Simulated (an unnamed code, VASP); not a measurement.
# SnC3 in VASP and in the unnamed code

INCAR

```
PREC = Accurate
ENCUT = 520
EDIFF = 1E-6
ISMEAR = -1
SIGMA = 0.02
LREAL = False
LASPH = True
NELM = 80
ALGO = Normal
ISIF = 2
LWAVE = False
LCHARG = False
GGA = PE
NBANDS = 21
```

The input KPOINTS:

```
Automatic mesh
0
Gamma
  10 10 10
```

The input POSCAR:

```
SnC3
1.0
    1.5669476886      0.9046776699      5.1713516458
   -1.5669476886      0.9046776699      5.1713516458
    0.0000000000     -1.8093553395      5.1713516458
C Sn
3 1
Direct
    1.0142625448      0.0142625448      0.0142625448
    0.4775486053      0.4775486053      0.4775486053
    0.3833323751      0.3833323751      0.3833323751
    0.8748564749      0.8748564749      0.8748564749
```

Input for the unnamed code:

```yaml
crystal:
  lattice:
    - [1.5669476886, 0.9046776699, 5.1713516458]
    - [-1.5669476886, 0.9046776699, 5.1713516458]
    - [0.0, -1.8093553395, 5.1713516458]
  atoms:
    - { symbol: C, position: [1.0142625448, 0.0142625448, 0.0142625448] }
    - { symbol: C, position: [0.4775486053, 0.4775486053, 0.4775486053] }
    - { symbol: C, position: [0.3833323751, 0.3833323751, 0.3833323751] }
    - { symbol: Sn, position: [0.8748564749, 0.8748564749, 0.8748564749] }
kpoints:
  mp_grid: { grid: [10, 10, 10] }
  band_path:
    path:
      - [[0.0, 0.0, 0.0], [-0.5, -0.5, -0.5], [-0.5, -0.1870693994614, -0.8129306005386]]
      - [[-0.1870693994614, 0.1870693994614, -0.5], [-1.159219955158e-16, -1.512614919765e-16, -0.5], [0.0, 0.0, 0.0], [-1.754221259172e-16, 0.3435346997307, -0.3435346997307]]
      - [[-0.3435346997307, -1.425092096171e-16, -0.6564653002693], [-0.5, -4.544024986019e-17, -0.5], [0.0, 0.0, 0.0]]
    npoints: 10
hamiltonian:
  xc: pbe
scf:
  occupations: { method: fermi_dirac, width: 0.02 }
  n_extra_bands: 5
output:
  forces: true
  stress: true
  eigenvalues: true
```

Alike in both runs: task single point; functional PBE; k mesh 10 × 10 × 10; occupations fermi-dirac, width 0.02 eV; no spin polarisation.

|  | VASP | unnamed code |
| --- | --- | --- |
| version | VASP 6.6.1 | unnamed code |
| potentials or method | VASP PAW PBE potentials, release 64 (C, Sn_d) | plane waves, PAW |
| plane-wave cutoff (eV) | 520 | 420 |
| valence electrons in the cell | 26 | 26 |

```csv
,VASP,unnamed code,unnamed code less VASP
pressure (GPa),2.7,2.7,+0.02
"traceless stress, the component that is largest in VASP (GPa)",0.86,0.84,-0.021
rms of the force components (eV/Å),0.118,0.128,+0.0101
```

Atom by atom the forces differ by 0.021 eV/Å (rms over components).

Run times:

|  | VASP | unnamed code |
| --- | --- | --- |
| wall time | not given | 5.6 s |
| run on | 1 core | 2 threads |
| processor | AMD EPYC 7R43 (Zen 3) | Arm Neoverse V2 |
| launch command | `mpirun -np 1 vasp_std > vasp.out` | `dft run input.yaml --threads 2 --pin off --max-ram 2211MiB --backend cpu --events-out ev --progress --plain --runs-dir out` |

Each time is that of a single run on a shared host, so it is rough. A time includes anything else that the run computed. The unnamed code was a development build. These times show the scale of the cost.
